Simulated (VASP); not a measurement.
# CmAs (Pm-3m) in VASP: a series of runs

The runs below take CmAs through single point, with PBE, r2SCAN.

Everything below comes from runs of VASP 6.6.1. Logs are shortened: lines on timing, memory, paths and dates and some standing lists are left out, and cuts for length are marked.

**1. The cell of the first run**

It takes space group Pm-3m (No. 221, cubic). Conventional cell: a = 3.679 Å, b = 3.679 Å, c = 3.679 Å, α = 90.00°, β = 90.00°, γ = 90.00°. Cm (site symmetry m-3m) has 8 As at 3.19 Å and 6 Cm at 3.68 Å within 4.2 Å. As (site symmetry m-3m) has 8 Cm at 3.19 Å and 6 As at 3.68 Å within 4.2 Å.

**2. Single point, PBE, collinear spin**

INCAR reads:

```
PREC = Accurate
ENCUT = 520
EDIFF = 1E-7
ISMEAR = 0
SIGMA = 0.05
LREAL = False
LASPH = True
NELM = 150
ALGO = Normal
ISIF = 2
LWAVE = False
LCHARG = True
ISPIN = 2
MAGMOM = 7 0
LORBIT = 11
LMAXMIX = 6
GGA = PE
LELF = True
LVHAR = True
NBANDS = 22
```

KPOINTS reads:

```
Automatic mesh
0
Gamma
  6 6 6
```

POSCAR reads:

```
CmAs
1.0
    3.6794485134      0.0000000000      0.0000000000
    0.0000000000      3.6794485134      0.0000000000
    0.0000000000      0.0000000000      3.6794485134
Cm As
1 1
Direct
    0.0000000000      0.0000000000      0.0000000000
    0.5000000000      0.5000000000      0.5000000000
```

Potentials or basis: VASP PAW PBE potentials, release 64 (Cm, As).

Launch:

```
$ cat potpaw_PBE.64/Cm/POTCAR potpaw_PBE.64/As/POTCAR > POTCAR
$ mpirun -np 1 vasp_std > vasp.out
```

OUTCAR:

```text
PREC = Accurate
   ENCUT = 520
   EDIFF = 1E-7
   ISMEAR = 0
   LREAL = False
   LASPH = True
   NELM = 150
   ISIF = 2
   ISPIN = 2
   LORBIT = 11
   GGA = PE

 ion  position               nearest neighbor table
   1  0.000  0.000  0.000-   2 3.19   2 3.19   2 3.19   2 3.19   2 3.19   2 3.19   2 3.19   2 3.19

   2  0.500  0.500  0.500-   1 3.19   1 3.19   1 3.19   1 3.19   1 3.19   1 3.19   1 3.19   1 3.19

  LATTYP: Found a simple cubic cell.
 ALAT       =     3.6794485134

  Lattice vectors:

 A1 = (   3.6794485134,   0.0000000000,   0.0000000000)
 A2 = (   0.0000000000,   3.6794485134,   0.0000000000)
 A3 = (   0.0000000000,   0.0000000000,   3.6794485134)

Analysis of symmetry for initial positions (statically):
=====================================================================
 Subroutine PRICEL returns:
 Original cell was already a primitive cell.

 Routine SETGRP: Setting up the symmetry group for a
 simple cubic supercell.

 Subroutine GETGRP returns: Found 48 space group operations
 (whereof 48 operations were pure point group operations)
 out of a pool of 48 trial point group operations.

The static configuration has the point symmetry O_h .

Analysis of symmetry for dynamics (positions and initial velocities):
=====================================================================
 Subroutine PRICEL returns:
 Original cell was already a primitive cell.

 Routine SETGRP: Setting up the symmetry group for a
 simple cubic supercell.

 Subroutine GETGRP returns: Found 48 space group operations
 (whereof 48 operations were pure point group operations)
 out of a pool of 48 trial point group operations.

The dynamic configuration has the point symmetry O_h .

Analysis of structural, dynamic, and magnetic symmetry:
=====================================================================
 Subroutine PRICEL returns:
 Original cell was already a primitive cell.

 Routine SETGRP: Setting up the symmetry group for a
 simple cubic supercell.

 Subroutine GETGRP returns: Found 48 space group operations
 (whereof 48 operations were pure point group operations)
 out of a pool of 48 trial point group operations.

The overall configuration has the point symmetry O_h .

 Subroutine INISYM returns: Found 48 space group operations
 (whereof 48 operations are pure point group operations),
 and found     1 'primitive' translations

----------------------------------------------------------------------------------------

                                     Primitive cell

  volume of cell :      49.8136

  direct lattice vectors                    reciprocal lattice vectors
     3.679448513  0.000000000  0.000000000     0.271779859  0.000000000  0.000000000
     0.000000000  3.679448513  0.000000000     0.000000000  0.271779859  0.000000000
     0.000000000  0.000000000  3.679448513     0.000000000  0.000000000  0.271779859

  length of vectors
     3.679448513  3.679448513  3.679448513     0.271779859  0.271779859  0.271779859

  position of ions in fractional coordinates (direct lattice)
     0.000000000  0.000000000  0.000000000
     0.500000000  0.500000000  0.500000000

  ion indices of the primitive-cell ions
   primitive index   ion index
                 1           1
                 2           2

----------------------------------------------------------------------------------------

 KPOINTS: Automatic mesh

Automatic generation of k-mesh.
 Grid dimensions read from file:
 generate k-points for:    6    6    6

 Generating k-lattice:

  Cartesian coordinates                     Fractional coordinates (reciprocal lattice)
     0.045296643  0.000000000  0.000000000     0.166666667  0.000000000  0.000000000
     0.000000000  0.045296643  0.000000000     0.000000000  0.166666667  0.000000000
     0.000000000  0.000000000  0.045296643     0.000000000  0.000000000  0.166666667

  Length of vectors
     0.045296643  0.045296643  0.045296643

  Shift w.r.t. Gamma in fractional coordinates (k-lattice)
     0.000000000  0.000000000  0.000000000

 Subroutine IBZKPT returns following result:
 ===========================================

 Found     20 irreducible k-points:

 Following reciprocal coordinates:
            Coordinates               Weight
  0.000000  0.000000  0.000000      1.000000
  0.166667  0.000000  0.000000      6.000000
  0.333333  0.000000  0.000000      6.000000
  0.500000  0.000000  0.000000      3.000000
  0.166667  0.166667  0.000000     12.000000
  0.333333  0.166667  0.000000     24.000000
[... 12 lines left out ...]
  0.500000  0.500000  0.333333      6.000000
  0.500000  0.500000  0.500000      1.000000
   k-points           NKPTS =     20   k-points in BZ     NKDIM =     20   number of bands    NBANDS=     22
   number of dos      NEDOS =    301   number of ions     NIONS =      2
   total plane-waves  NPLWV =  21952
   dimension x,y,z NGX =    28 NGY =   28 NGZ =   28
   dimension x,y,z NGXF=    56 NGYF=   56 NGZF=   56
   ions per type =               1   1
   NGX,Y,Z   is equivalent  to a cutoff of  12.65, 12.65, 12.65 a.u.
   NGXF,Y,Z  is equivalent  to a cutoff of  25.30, 25.30, 25.30 a.u.
 SYSTEM =  unknown system
   PREC   = accura    normal or accurate (medium, high low for compatibility)
   ISTART =      0    job   : 0-new  1-cont  2-samecut
   ICHARG =      2    charge: 1-file 2-atom 10-const
   ISPIN  =      2    spin polarized calculation?
   LNONCOLLINEAR =      F non collinear calculations
   LSORBIT =      F    spin-orbit coupling
   LASPH  =      T    aspherical Exc in radial PAW
   ENCUT  =  520.0 eV  38.22 Ry    6.18 a.u.   6.84  6.84  6.84*2*pi/ulx,y,z
   NELM   =    150;   NELMIN=  2; NELMDL= -5     # of ELM steps
   EDIFF  = 0.1E-06   stopping-criterion for ELM
   LREAL  =      F    real-space projection
   EDIFFG = 0.1E-05   stopping-criterion for IOM
   NSW    =      0    number of steps for IOM
   IBRION =     -1    ionic relax: 0-MD 1-quasi-New 2-CG
   NFREE  =      0    steps in history (QN), initial steepest desc. (CG)
   ISIF   =      2    stress and relaxation
   ISYM   =      2    0-nonsym 1-usesym 2-fastsym
   POTIM  = 0.5000    time-step for ionic-motion
   TEBEG  =    0.0;   TEEND  =   0.0 temperature during run
   PSTRESS=    0.0 pullay stress
   NELECT =      23.0000    total number of electrons
   NUPDOWN=      -1.0000    fix difference up-down
   EMIN   =  10.00;   EMAX   =-10.00  energy-range for DOS
[... 5 lines left out ...]
     AMIX     =   0.40;   BMIX     =  1.00
     AMIX_MAG =   1.60;   BMIX_MAG =  1.00
  volume/ion in A,a.u.               =      24.91       168.08
  Fermi-wavevector in a.u.,A,eV,Ry     =   1.265323  2.391114 21.783501  1.601042
  Thomas-Fermi vector in A             =   2.398582
   LORBIT       =     11    0 simple, 1 ext, 2 COOP (PROOUT), +10 PAW based schemes
   GGA     = PE    functional components
   LHFCALC =     F    Hartree Fock is set to
   AEXX    =    0.0000 exact exchange contribution
   IVDW    =     0    specifies the selected vdW correction
   LEPSILON=     F    determine dielectric tensor
   LRPA    =     F    only Hartree local field effects (RPA)
 spin polarized calculation
 Gauss-broadening in eV      SIGMA  =   0.05
  energy-cutoff  :      520.00
  volume of cell :       49.81
 maximum number of plane-waves:      1376
 NGX is ok and might be reduce to    28
   NGX = 13   NGY = 13   NGZ = 13

 number of electron      23.0000000 magnetization       6.9722803

 Free energy of the ion-electron system (eV)
  ---------------------------------------------------
  ext. energy  EPLUGINS =         0.00000000
  ---------------------------------------------------
  free energy    TOTEN  =       -24.29094806 eV

  energy without entropy =      -24.29052991  energy(sigma->0) =      -24.29073899

 E-fermi :   8.1834     XC(G=0): -10.7839

 val. band max:        8.1044409620   @ k =   0.1667   0.1667   0.0000
 cond. band min:       8.2308116303   @ k =   0.5000   0.1667   0.0000
 fundamental gap:      0.1263706683
 Fermi energy:         8.1834139478

 spin component 1

 k-point     1 :       0.0000    0.0000    0.0000
  band No.  band energies     occupation
      1     -43.9724      1.00000
      2     -13.6321      1.00000
      3     -13.6321      1.00000
      4     -13.6321      1.00000
      5      -3.2991      1.00000
      6       5.1825      1.00000
[... 14 lines left out ...]
     21      12.4091      0.00000
     22      18.3298      0.00000
[... 451 lines left out ...]
 k-point    20 :       0.5000    0.5000    0.5000
  band No.  band energies     occupation
      1     -43.9381      1.00000
      2     -13.9754      1.00000
      3     -13.9754      1.00000
      4     -13.9754      1.00000
      5      -0.8443      1.00000
      6       4.0783      1.00000
[... 14 lines left out ...]
     21      15.5155      0.00000
     22      15.9520      0.00000
 Fermi energy:         8.1834139478

 spin component 2

 k-point     1 :       0.0000    0.0000    0.0000
  band No.  band energies     occupation
      1     -40.2748      1.00000
      2     -10.8969      1.00000
      3     -10.8969      1.00000
      4     -10.8969      1.00000
      5      -3.2897      1.00000
      6       7.7856      1.00000
[... 14 lines left out ...]
     21      13.7338      0.00000
     22      18.8482      0.00000
[... 452 lines left out ...]
  band No.  band energies     occupation
      1     -40.2324      1.00000
      2     -11.2906      1.00000
      3     -11.2906      1.00000
      4     -11.2906      1.00000
      5      -0.9930      1.00000
      6       4.3100      1.00000
[... 14 lines left out ...]
     21      16.9029      0.00000
     22      17.0542      0.00000

------------------------ aborting loop because EDIFF is reached ----------------------------------------

  FORCE on cell =-STRESS in cart. coord.  units (eV):
  Direction    XX          YY          ZZ          XY          YZ          ZX
  --------------------------------------------------------------------------------------
  -------------------------------------------------------------------------------------
  Total       -1.1659023     -1.1659023     -1.1659023     -0.0000000     -0.0000000     -0.0000000
  in kB      -37.4994203    -37.4994203    -37.4994203     -0.0000000     -0.0000000     -0.0000000
  external PRESSURE =     -37.4994203 kB  Pullay stress =       0.0000000 kB

 VOLUME and BASIS-vectors are now :
 -----------------------------------------------------------------------------
  energy-cutoff  :      520.00
  volume of cell :       49.81
      direct lattice vectors                 reciprocal lattice vectors
     3.679448513  0.000000000  0.000000000     0.271779859  0.000000000  0.000000000
     0.000000000  3.679448513  0.000000000     0.000000000  0.271779859  0.000000000
     0.000000000  0.000000000  3.679448513     0.000000000  0.000000000  0.271779859

 POSITION                                       TOTAL-FORCE (eV/Angst)
 -----------------------------------------------------------------------------------
      0.00000      0.00000      0.00000         0.000000      0.000000      0.000000
      1.83972      1.83972      1.83972         0.000000      0.000000      0.000000
 -----------------------------------------------------------------------------------
    total drift:                               -0.000000      0.000000     -0.000000

  FREE ENERGIE OF THE ION-ELECTRON SYSTEM (eV)
  ---------------------------------------------------
  free  energy   TOTEN  =       -24.2909480641 eV

  energy  without entropy=      -24.2905299082  energy(sigma->0) =      -24.29073899

 total charge

# of ion       s       p       d       f       tot
--------------------------------------------------
    1        2.165   6.242   0.667   7.048  16.122
    2        1.226   1.525   0.019   0.000   2.770
--------------------------------------------------
tot          3.391   7.766   0.686   7.048  18.891

 magnetization (x)

# of ion       s       p       d       f       tot
--------------------------------------------------
    1        0.038  -0.098   0.214   6.603   6.757
    2        0.001  -0.124   0.006   0.000  -0.118
--------------------------------------------------
tot          0.039  -0.222   0.219   6.603   6.640
```

Run time: 40 s. Hardware: 1 thread of Intel Xeon 6975P-C (Granite Rapids), shared host; peak memory 0.21 GiB.

What came out:

* Free energy: -24.2909 eV
* Pressure: -3.7 GPa
* Band gap on the k mesh: zero (filled and empty bands overlap)
* Net moment: 6.97 μB per cell
* Site moments: Cm +6.76; As -0.12 μB
* Valence electrons inside the program's atomic spheres: Cm 16.12; As 2.77

Caveat: the magnetic or orbital state may not be the lowest; the cell stands under tension; spin-orbit coupling is left out, which moves the levels of the heavy elements.

**3. Single point, r2SCAN, collinear spin (25.17 Å³/atom)**

This run uses another cell than the first one, of 25.17 Å³/atom.

POSCAR reads:

```
CmAs
1.0
    3.6923175182      0.0000000000      0.0000000000
    0.0000000000      3.6923175182      0.0000000000
    0.0000000000      0.0000000000      3.6923175182
Cm As
1 1
Direct
    0.0000000000      0.0000000000      0.0000000000
    0.5000000000      0.5000000000      0.5000000000
```

INCAR.step1 reads:

```
ALGO = Normal
EDIFF = 1E-4
ENCUT = 520
GGA = PE
ISMEAR = 0
ISPIN = 2
LASPH = T
LCHARG = F
LMAXMIX = 6
LREAL = F
LWAVE = T
MAGMOM = 7.6 0
NBANDS = 22
NELM = 150
PREC = Accurate
SIGMA = 0.05
```

INCAR.step2 reads:

```
ALGO = Normal
EDIFF = 1E-7
ENCUT = 520
ISIF = 2
ISMEAR = 0
ISPIN = 2
ISTART = 1
LASPH = T
LCHARG = T
LELF = T
LMAXMIX = 6
LMIXTAU = T
LORBIT = 11
LREAL = F
LVHAR = T
LWAVE = F
MAGMOM = 7.6 0
METAGGA = R2SCAN
NBANDS = 22
NELM = 150
PREC = Accurate
SIGMA = 0.05
```

KPOINTS reads:

```
k-points
0
Gamma
  10 10 10
```

Potentials or basis: VASP PAW PBE potentials, release 64 (Cm, As).

Launch:

```
$ cat potpaw_PBE.64/Cm/POTCAR potpaw_PBE.64/As/POTCAR > POTCAR
$ cp INCAR.step1 INCAR
$ mpirun -np 1 vasp_std > vasp.out
$ cp INCAR.step2 INCAR
$ mpirun -np 1 vasp_std > vasp.out
```

Wall time 4.4 min (1 thread of Intel Xeon 6975P-C (Granite Rapids), shared host); peak memory 0.28 GiB.

The run converged. Its results:

```
Free energy                                           : -111.7240 eV
Pressure                                              : -5.2 GPa
Band gap on the k mesh                                : zero (filled and empty bands overlap)
Net moment                                            : 7.00 μB per cell
Site moments                                          : Cm +6.64; As -0.16 μB
Valence electrons inside the program's atomic spheres : Cm 16.10; As 2.83
```

Levels at points of the mesh, in eV from the Fermi level:
Spin up:
| k point | band 13 | band 14 | band 15 | band 16 | band 17 | band 18 |
| --- | --- | --- | --- | --- | --- | --- |
| (0.00, 0.00, 0.00) | -1.05 | -1.05 | 0.72 | 0.72 | 0.72 | 1.90 |
| (0.50, 0.00, 0.00) | -3.35 | -0.98 | -0.98 | -0.15 | 4.83 | 5.29 |
| (0.50, 0.50, 0.00) | -2.26 | -2.26 | -1.28 | 1.71 | 2.16 | 2.16 |
| (0.50, 0.50, 0.50) | -3.40 | -3.40 | -3.18 | 4.88 | 4.88 | 4.88 |
Spin down:
| k point | band 4 | band 5 | band 6 | band 7 | band 8 | band 9 | band 10 | band 11 | band 12 | band 13 |
| --- | --- | --- | --- | --- | --- | --- | --- | --- | --- | --- |
| (0.00, 0.00, 0.00) | -19.89 | -11.92 | -0.28 | -0.28 | -0.28 | 0.39 | 0.39 | 1.87 | 1.87 | 1.87 |
| (0.50, 0.00, 0.00) | -19.82 | -10.32 | -5.16 | -0.81 | -0.81 | 1.36 | 1.63 | 1.66 | 1.82 | 1.82 |
| (0.50, 0.50, 0.00) | -19.77 | -10.48 | -2.62 | -2.62 | -0.03 | 0.13 | 1.73 | 1.73 | 2.17 | 2.17 |
| (0.50, 0.50, 0.50) | -20.25 | -9.53 | -4.01 | -4.01 | -4.01 | 1.81 | 1.81 | 1.81 | 2.16 | 2.19 |

Caveat: the magnetic or orbital state may not be the lowest; the cell stands under tension; the PAW data sets were made with another functional, which shifts forces and pressure a little; spin-orbit coupling is left out, which moves the levels of the heavy elements.

[end of part 1 of 2]

The gap in the log of VASP goes by the Fermi energy; the results here count the filled bands.